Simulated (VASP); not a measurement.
# Be (P6_3/mmc) in VASP: notebook

Runs on Be. Level: PBEsol. Tasks: single point, relaxation of cell and atoms.

Program: VASP 6.6.1. These are calculated values, not measurements. Logs are shortened: lines on timing, memory, paths and dates and some standing lists are left out, and cuts for length are marked.

## (1) The cell of the first run

The structure is hexagonal, space group P6_3/mmc (No. 194). The conventional cell has a = 2.255 Å, b = 2.255 Å, c = 3.558 Å, α = 90.00°, β = 90.00°, γ = 120.00°. Within 2.9 Å of Be (site symmetry -6m2) lie 12 Be at 2.20 to 2.26 Å.

## (2) Single point, PBEsol

The input, INCAR:

```
SYSTEM = Be
PREC = Accurate
ENCUT = 520
EDIFF = 1E-6
ISMEAR = 0
SIGMA = 0.1
LREAL = .FALSE.
LASPH = .TRUE.
NELM = 80
ALGO = Normal
ISIF = 2
LWAVE = .FALSE.
LCHARG = .FALSE.
GGA = PS
NBANDS = 9
```

The input, KPOINTS:

```
Automatic mesh
0
G
  21 21 12
  0 0 0
```

The input, POSCAR:

```
Be
1.0
    2.2550681433      0.0000000000      0.0000000000
   -1.1275340716      1.9529462993      0.0000000000
    0.0000000000      0.0000000000      3.5583492365
Be
2
Direct
    0.3333333333      0.6666666667      0.2500000000
    0.6666666667      0.3333333333      0.7500000000
```

Potentials or basis: VASP PAW PBE potentials, release 64 (Be).

Launch:

```console
> cat potpaw_PBE.64/Be/POTCAR > POTCAR
> mpirun -np 1 vasp_std > vasp.out
```

OUTCAR:

```text
SYSTEM = Be
   PREC = Accurate
   ENCUT = 520
   EDIFF = 1E-6
   ISMEAR = 0
   LREAL = .FALSE.
   LASPH = .TRUE.
   NELM = 80
   ISIF = 2
   GGA = PS

 ion  position               nearest neighbor table
   1  0.333  0.667  0.250-   2 2.20   2 2.20   2 2.20   2 2.20   2 2.20   2 2.20
   2  0.667  0.333  0.750-   1 2.20   1 2.20   1 2.20   1 2.20   1 2.20   1 2.20

  LATTYP: Found a hexagonal cell.
 ALAT       =     2.2550681433
 C/A-ratio  =     1.5779342398

  Lattice vectors:

 A1 = (   2.2550681433,   0.0000000000,   0.0000000000)
 A2 = (  -1.1275340716,   1.9529462993,   0.0000000000)
 A3 = (   0.0000000000,   0.0000000000,   3.5583492365)

Analysis of symmetry for initial positions (statically):
=====================================================================
 Subroutine PRICEL returns:
 Original cell was already a primitive cell.

 Routine SETGRP: Setting up the symmetry group for a
 hexagonal supercell.

 Subroutine GETGRP returns: Found 24 space group operations
 (whereof 12 operations were pure point group operations)
 out of a pool of 24 trial point group operations.

The static configuration has the point symmetry D_3d.
 The point group associated with its full space group is D_6h.

Analysis of symmetry for dynamics (positions and initial velocities):
=====================================================================
 Subroutine PRICEL returns:
 Original cell was already a primitive cell.

 Routine SETGRP: Setting up the symmetry group for a
 hexagonal supercell.

 Subroutine GETGRP returns: Found 24 space group operations
 (whereof 12 operations were pure point group operations)
 out of a pool of 24 trial point group operations.

The dynamic configuration has the point symmetry D_3d.
 The point group associated with its full space group is D_6h.

 Subroutine INISYM returns: Found 24 space group operations
 (whereof 12 operations are pure point group operations),
 and found     1 'primitive' translations

----------------------------------------------------------------------------------------

                                     Primitive cell

  volume of cell :      15.6711

  direct lattice vectors                    reciprocal lattice vectors
     2.255068143  0.000000000  0.000000000     0.443445580  0.256023425  0.000000000
    -1.127534072  1.952946299  0.000000000     0.000000000  0.512046850  0.000000000
     0.000000000  0.000000000  3.558349236     0.000000000  0.000000000  0.281029189

  length of vectors
     2.255068143  2.255068143  3.558349236     0.512046850  0.512046850  0.281029189

  position of ions in fractional coordinates (direct lattice)
     0.333333333  0.666666667  0.250000000
     0.666666667  0.333333333  0.750000000

  ion indices of the primitive-cell ions
   primitive index   ion index
                 1           1
                 2           2

----------------------------------------------------------------------------------------

 KPOINTS: Automatic mesh

Automatic generation of k-mesh.
 Grid dimensions read from file:
 generate k-points for:   21   21   12

 Generating k-lattice:

  Cartesian coordinates                     Fractional coordinates (reciprocal lattice)
     0.021116456  0.012191592  0.000000000     0.047619048  0.000000000  0.000000000
     0.000000000  0.024383183  0.000000000     0.000000000  0.047619048  0.000000000
     0.000000000  0.000000000  0.023419099     0.000000000  0.000000000  0.083333333

  Length of vectors
     0.024383183  0.024383183  0.023419099

  Shift w.r.t. Gamma in fractional coordinates (k-lattice)
     0.000000000  0.000000000  0.000000000

 Subroutine IBZKPT returns following result:
 ===========================================

 Found    336 irreducible k-points:

 Following reciprocal coordinates:
            Coordinates               Weight
  0.000000  0.000000  0.000000      1.000000
  0.047619  0.000000  0.000000      6.000000
  0.095238  0.000000  0.000000      6.000000
  0.142857  0.000000  0.000000      6.000000
  0.190476  0.000000  0.000000      6.000000
  0.238095  0.000000  0.000000      6.000000
[... 16 lines left out ...]
  0.142857  0.095238  0.000000     12.000000
  0.190476  0.095238  0.000000     12.000000
 [... further k-points ...]
   k-points           NKPTS =    336   k-points in BZ     NKDIM =    336   number of bands    NBANDS=      9
   number of dos      NEDOS =    301   number of ions     NIONS =      2
   total plane-waves  NPLWV =   9072
   dimension x,y,z NGX =    18 NGY =   18 NGZ =   28
   dimension x,y,z NGXF=    36 NGYF=   36 NGZF=   56
   ions per type =               2
   NGX,Y,Z   is equivalent  to a cutoff of  13.27, 13.27, 13.08 a.u.
   NGXF,Y,Z  is equivalent  to a cutoff of  26.54, 26.54, 26.16 a.u.
 SYSTEM =  Be
   PREC   = accura    normal or accurate (medium, high low for compatibility)
   ISTART =      0    job   : 0-new  1-cont  2-samecut
   ICHARG =      2    charge: 1-file 2-atom 10-const
   ISPIN  =      1    spin polarized calculation?
   LNONCOLLINEAR =      F non collinear calculations
   LSORBIT =      F    spin-orbit coupling
   LASPH  =      T    aspherical Exc in radial PAW
   ENCUT  =  520.0 eV  38.22 Ry    6.18 a.u.   4.19  4.19  6.62*2*pi/ulx,y,z
   NELM   =     80;   NELMIN=  2; NELMDL= -5     # of ELM steps
   EDIFF  = 0.1E-05   stopping-criterion for ELM
   LREAL  =      F    real-space projection
   EDIFFG = 0.1E-04   stopping-criterion for IOM
   NSW    =      0    number of steps for IOM
   IBRION =     -1    ionic relax: 0-MD 1-quasi-New 2-CG
   NFREE  =      0    steps in history (QN), initial steepest desc. (CG)
   ISIF   =      2    stress and relaxation
   ISYM   =      2    0-nonsym 1-usesym 2-fastsym
   POTIM  = 0.5000    time-step for ionic-motion
   TEBEG  =    0.0;   TEEND  =   0.0 temperature during run
   PSTRESS=    0.0 pullay stress
   NELECT =       4.0000    total number of electrons
   NUPDOWN=      -1.0000    fix difference up-down
   EMIN   =  10.00;   EMAX   =-10.00  energy-range for DOS
   EFERMI =   0.00;   METHOD = LEGACY
   ISMEAR =     0;   SIGMA  =   0.10  broadening in eV -4-tet -1-fermi 0-gaus
   EFERMI_NEDOS =   21; number of points for ismear=-14 and -15
   IALGO  =     38    algorithm
   IMIX   =      4    mixing-type and parameters
     AMIX     =   0.40;   BMIX     =  1.00
     AMIX_MAG =   1.60;   BMIX_MAG =  1.00
  volume/ion in A,a.u.               =       7.84        52.88
  Fermi-wavevector in a.u.,A,eV,Ry     =   1.038473  1.962430 14.672886  1.078427
  Thomas-Fermi vector in A             =   2.172959
   LORBIT       =      0    0 simple, 1 ext, 2 COOP (PROOUT), +10 PAW based schemes
   GGA     = PS    functional components
   LHFCALC =     F    Hartree Fock is set to
   AEXX    =    0.0000 exact exchange contribution
   IVDW    =     0    specifies the selected vdW correction
   LEPSILON=     F    determine dielectric tensor
   LRPA    =     F    only Hartree local field effects (RPA)
 non-spin polarized calculation
 Gauss-broadening in eV      SIGMA  =   0.10
  energy-cutoff  :      520.00
  volume of cell :       15.67
 maximum number of plane-waves:       446
 NGX is ok and might be reduce to    18

 number of electron       4.0000000 magnetization

 Free energy of the ion-electron system (eV)
  ---------------------------------------------------
  ext. energy  EPLUGINS =         0.00000000
  ---------------------------------------------------
  free energy    TOTEN  =        -7.99302329 eV

  energy without entropy =       -7.99152276  energy(sigma->0) =       -7.99227303

 E-fermi :   7.1231     XC(G=0): -10.6376

 val. band max:        7.1208497340   @ k =   0.3333   0.0476   0.0000
 cond. band min:       7.1427965374   @ k =   0.3333   0.2857   0.0833
 fundamental gap:      0.0219468034
 Fermi energy:         7.1230695154

 k-point     1 :       0.0000    0.0000    0.0000
  band No.  band energies     occupation
      1      -4.3039      2.00000
      2       2.5774      2.00000
      3       8.2099      0.00000
      4      23.2386      0.00000
      5      23.2386      0.00000
      6      26.0910      0.00000
      7      26.0910      0.00000
      8      28.1272      0.00000
      9      34.3664      0.00000

 k-point     2 :       0.0476    0.0000    0.0000
  band No.  band energies     occupation
      1      -4.2386      2.00000
      2       2.6636      2.00000
      3       8.2286      0.00000
      4      22.6800      0.00000
      5      22.8060      0.00000
      6      26.0999      0.00000
      7      26.3299      0.00000
      8      28.0091      0.00000
      9      33.1921      0.00000

 k-point     3 :       0.0952    0.0000    0.0000
  band No.  band energies     occupation
      1      -4.0426      2.00000
      2       2.9220      2.00000
      3       8.2818      0.00000
      4      21.2599      0.00000
      5      21.8826      0.00000
      6      26.0764      0.00000
      7      26.6408      0.00000
      8      27.6078      0.00000
      9      31.3947      0.00000

 k-point     4 :       0.1429    0.0000    0.0000
  band No.  band energies     occupation
      1      -3.7157      2.00000
      2       3.3520      2.00000
      3       8.3577      0.00000
      4      19.4177      0.00000
      5      20.8507      0.00000
      6      25.9264      0.00000
      7      26.6468      0.00000
      8      26.7932      0.00000
      9      29.4878      0.00000
[... 205 lines left out ...]
 k-point    22 :       0.0952    0.0952    0.0000
  band No.  band energies     occupation
      1      -3.5192      2.00000
      2       3.6096      2.00000
      3       8.4043      0.00000
      4      18.9685      0.00000
      5      19.6318      0.00000
      6      25.9342      0.00000
      7      26.2685      0.00000
      8      26.3504      0.00000
      9      30.3216      0.00000

 k-point    23 :       0.1429    0.0952    0.0000
  band No.  band energies     occupation
      1      -3.0607      2.00000
      2       4.2093      2.00000
      3       8.4794      0.00000
      4      17.1787      0.00000
      5      18.5925      0.00000
      6      25.1271      0.00000
      7      25.3566      0.00000
      8      25.7238      0.00000
      9      29.6643      0.00000

 k-point    24 :       0.1905    0.0952    0.0000
  band No.  band energies     occupation
      1      -2.4708      2.00000
      2       4.9772      2.00000
      3       8.4984      0.00000
      4      15.3788      0.00000
      5      17.6888      0.00000
      6      23.4836      0.00000
      7      24.2329      0.00000
      8      25.2357      0.00000
      9      29.0594      0.00000

 [... further k-points ...]

------------------------ aborting loop because EDIFF is reached ----------------------------------------

  FORCE on cell =-STRESS in cart. coord.  units (eV):
  Direction    XX          YY          ZZ          XY          YZ          ZX
  --------------------------------------------------------------------------------------
  -------------------------------------------------------------------------------------
  Total        0.0337634      0.0337634      0.0407810      0.0000000     -0.0000000      0.0000000
  in kB        3.4519011      3.4519011      4.1693618      0.0000000     -0.0000000      0.0000000
  external PRESSURE =       3.6910547 kB  Pullay stress =       0.0000000 kB

 VOLUME and BASIS-vectors are now :
 -----------------------------------------------------------------------------
  energy-cutoff  :      520.00
  volume of cell :       15.67
      direct lattice vectors                 reciprocal lattice vectors
     2.255068143  0.000000000  0.000000000     0.443445580  0.256023425  0.000000000
    -1.127534072  1.952946299  0.000000000     0.000000000  0.512046850  0.000000000
     0.000000000  0.000000000  3.558349236     0.000000000  0.000000000  0.281029189

 POSITION                                       TOTAL-FORCE (eV/Angst)
 -----------------------------------------------------------------------------------
     -0.00000      1.30196      0.88959        -0.000000     -0.000000      0.000000
      1.12753      0.65098      2.66876         0.000000      0.000000      0.000000
 -----------------------------------------------------------------------------------
    total drift:                                0.000000     -0.000000      0.000000

  FREE ENERGIE OF THE ION-ELECTRON SYSTEM (eV)
  ---------------------------------------------------
  free  energy   TOTEN  =        -7.9930232856 eV

  energy  without entropy=       -7.9915227648  energy(sigma->0) =       -7.99227303
```

It took 16 s on 1 thread of Intel Xeon 8481C, shared host; peak memory 0.15 GiB.

Results:

```yaml
Free_energy: -7.9930 eV
Pressure: 0.4 GPa
Band_gap_on_the_k_mesh: zero (bands 2 and 3 overlap by 2.09 eV)
```

Levels at points of the mesh, in eV from the Fermi level:
| k point | band 1 | band 2 | band 3 | band 4 | band 5 | band 6 |
| --- | --- | --- | --- | --- | --- | --- |
| (0.00, 0.00, 0.00) | -11.43 | -4.55 | 1.09 | 16.12 | 16.12 | 18.97 |
| (0.00, 0.00, 0.50) | -9.27 | -9.27 | 10.69 | 10.69 | 17.77 | 17.77 |

Caveat: the PAW data sets were made with another functional, which shifts forces and pressure a little.

## (3) Single point, PBEsol

The input, INCAR:

```
SYSTEM = Be
PREC = Accurate
ENCUT = 520
EDIFF = 1E-6
ISMEAR = -1
SIGMA = 0.15
LREAL = .False.
LASPH = .True.
NELM = 60
ALGO = Normal
ISIF = 2
LWAVE = .False.
LCHARG = .False.
GGA = PS
NBANDS = 9
```

The input, KPOINTS:

```
regular mesh
0
Gamma
  24 24 12
  0 0 0
```

The input, POSCAR:

```
Be
1.0
    2.2568941907      0.0000000000      0.0000000000
   -1.1284470953      1.9545277028      0.0000000000
    0.0000000000      0.0000000000      3.5540529118
Be
2
Direct
    0.3333333333      0.6666666667      0.2500000000
    0.6666666667      0.3333333333      0.7500000000
```

Potentials or basis: VASP PAW PBE potentials, release 64 (Be).

Launch:

```console
> cat potpaw_PBE.64/Be/POTCAR > POTCAR
> mpirun -np 1 vasp_std > vasp.out
```

Run time: 24 s. Hardware: 1 thread of Intel Xeon 8481C, shared host; peak memory 0.16 GiB.

Results (log left out):

* Free energy: -8.0008 eV
* Pressure: 0.4 GPa
* Band gap on the k mesh: zero (bands 2 and 3 overlap by 2.08 eV)

Stress tensor (GPa, compression positive):
```
0.36 0.00 0.00
0.00 0.36 0.00
0.00 0.00 0.44
```

Levels at points of the mesh, in eV from the Fermi level:
```tsv
k point	band 1	band 2	band 3	band 4	band 5	band 6
(0.00, 0.00, 0.00)	-11.40	-4.50	1.14	16.09	16.09	18.95
(0.50, 0.00, 0.00)	-5.07	-3.15	3.63	6.50	6.80	9.45
(0.00, 0.00, 0.50)	-9.24	-9.24	10.77	10.77	17.75	17.75
(0.50, 0.00, 0.50)	-3.68	-3.68	1.60	1.60	12.08	12.08
```

Caveat: the PAW data sets were made with another functional, which shifts forces and pressure a little.

## (4) Relaxation of cell and atoms, PBEsol

The input, INCAR:

```
  ALGO = Normal
  EDIFF = 1E-7
  EDIFFG = -0.001
  ENCUT = 600
  GGA = PS
  IBRION = 2
  ISIF = 3
  ISMEAR = -1
  LASPH = T
  LCHARG = F
  LREAL = F
  LWAVE = F
  NELM = 100
  NSW = 80
  PREC = Accurate
  SIGMA = 0.15
```

The input, KPOINTS:

```
k-points
0
Gamma
  24 24 12
```

The input, POSCAR:

```
Be
1.0
    2.2550681433      0.0000000000      0.0000000000
   -1.1275340716      1.9529462993      0.0000000000
    0.0000000000      0.0000000000      3.5583492365
Be
2
Direct
    0.3333333333      0.6666666667      0.2500000000
    0.6666666667      0.3333333333      0.7500000000
```

Launch:

```console
> cat potpaw_PBE.64/Be/POTCAR > POTCAR
> mpirun -np 1 vasp_std > vasp.out
```

Run time: 45 s. Hardware: 1 thread of Intel Xeon 8481C, shared host; peak memory 0.16 GiB.

Results (log left out):

```yaml
Free_energy: -8.0008 eV
Relaxed_volume: 7.86 Å³/atom
Relaxed_cell: a = 2.259 Å, b = 2.259 Å, c = 3.558 Å, α = 90.00°, β = 90.00°, γ = 120.00°
Space_group_after_relaxing_to_0.1_Å: P6_3/mmc (No. 194)
Energy_gained_by_relaxing: 0.1 meV/atom
Ionic_steps: 5
Pressure_after_relaxing: 0.0 GPa
Band_gap_on_the_k_mesh: zero (bands 2 and 3 overlap by 2.08 eV)
```

The path:
```csv
step,energy change (eV),largest force (eV/Å),pressure (GPa),volume (Å³)
1,0.0000,0.0000,0.41,15.67
2,-0.0001,0.0000,0.07,15.72
3,-0.0001,0.0000,-0.02,15.73
4,-0.0001,0.0000,-0.01,15.73
5,-0.0001,0.0000,0.00,15.73
```

Final structure:
```yaml
crystal:
  lattice:
    - [2.25914, 0.00000, 0.00000]
    - [-1.12957, 1.95647, 0.00000]
    - [0.00000, 0.00000, 3.55788]
  atoms:
    - { symbol: Be, position: [0.33333, 0.66667, 0.25000] }
    - { symbol: Be, position: [0.66667, 0.33333, 0.75000] }
```

Levels at points of the mesh, in eV from the Fermi level:
```tsv
k point	band 1	band 2	band 3	band 4	band 5	band 6
(0.00, 0.00, 0.00)	-11.39	-4.49	1.13	16.05	16.05	18.91
(0.50, 0.00, 0.00)	-5.06	-3.15	3.62	6.49	6.77	9.43
(0.00, 0.00, 0.50)	-9.22	-9.22	10.74	10.74	17.71	17.71
(0.50, 0.00, 0.50)	-3.67	-3.67	1.59	1.59	12.05	12.05
```

Caveat: the PAW data sets were made with another functional, which shifts forces and pressure a little. Zero-point motion and thermal expansion aren't in these numbers.

(Continued in part 2 of 2.)

The gap in the log of VASP goes by the Fermi energy; the results here count the filled bands.